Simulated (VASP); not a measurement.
Wanted: the native input for a VASP 6.6.1 run.

* Task: single point
* Functional: LDA
* Potentials or basis: VASP PAW LDA potentials, release 64 (Ni, Pt)
* Cutoff: 600 eV
* k mesh: 11 × 11 × 8
* Occupations: fermi-dirac, width 0.1 eV
* Spin: collinear spin, ferromagnetic start
* Starting moments: [0.375, 0.15] μB
* Dipole correction: no
* Further INCAR settings: ALGO = Normal; EDIFF = 1e-06; NBANDS = 21

The structure of NiPt lies in POSCAR:

```
NiPt
1.0
    2.5156852576      0.0000000000      0.0000000000
    0.0000000000      2.5156852576      0.0000000000
    0.0000000000      0.0000000000      3.3218180310
Ni Pt
1 1
Direct
    0.5000000000      0.5000000000      0.5000000000
    0.0000000000      0.0000000000      0.0000000000
```

One way to write it, as run:

INCAR

```
PREC = Accurate ; ENCUT = 600
EDIFF = 1E-6 ; ISMEAR = -1
SIGMA = 0.1 ; LREAL = F
LASPH = T ; NELM = 200
ALGO = Normal ; ISIF = 2
LWAVE = F ; LCHARG = F
ISPIN = 2 ; MAGMOM = 0.375 0.15
LORBIT = 11 ; LMAXMIX = 4
GGA = CA ; NBANDS = 21
GGA_COMPAT = F
```

KPOINTS

```
Automatic mesh
0
Gamma
  11 11 8
```

Potentials or basis: VASP PAW LDA potentials, release 64 (Ni, Pt).

Launch:

```bash
$ cat potpaw_LDA.64/Ni/POTCAR potpaw_LDA.64/Pt/POTCAR > POTCAR
$ mpirun -np 1 vasp_std > vasp.out
```

It gave:

```
Pressure                                              : 74.1 GPa
Band gap on the k mesh                                : zero (filled and empty bands overlap)
Net moment                                            : 0.00 μB per cell
Valence electrons inside the program's atomic spheres : Ni 9.80; Pt 10.06
```

Caveat: the stress differs along the axes, from 70 to 76 GPa; spin-orbit coupling is left out, which moves the levels of the heavy elements.

Wall time 81 s on 1 thread of Intel(R) Xeon(R) Processor (Emerald Rapids), on a shared host, peak memory 0.2 GiB.
